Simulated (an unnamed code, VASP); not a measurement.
**One calculation of Sb2Pt, two programs**

```
Sb Pt
1.0
     0.00000    3.32308    3.32308
     3.32308    0.00000    3.32308
     3.32308    3.32308    0.00000
Sb Pt
2 1
Direct
  0.25000 0.25000 0.25000
  0.75000 0.75000 0.75000
  0.00000 0.00000 0.00000
```

Alike in both runs: functional PBE; k mesh 6 × 6 × 6; occupations gaussian, width 0.1 eV; no spin polarisation.

The unnamed code relaxed the structure, and its values are those at the end. VASP's run is a single point on that final structure, the one shown.

|  | VASP | unnamed code |
| --- | --- | --- |
| version | VASP 6.6.1 | unnamed code |
| potentials or method | VASP PAW PBE potentials, release 64 (Sb, Pt), cutoff 520 eV | scalar-relativistic, plane waves, PAW |
| valence electrons in the cell | 20 | 48 |

```csv
,VASP,unnamed code,unnamed code less VASP
gap on the k mesh at the Fermi level (eV),none,none,-
pressure (GPa),-0.2,0.0,+0.25
```

A gap of «none» marks a metal or a gap that the smearing closes. VASP's potentials hold 20 valence electrons a cell and the unnamed code's 48, so a difference there can come from the potentials and not from the codes.

Spin-orbit coupling is off throughout.
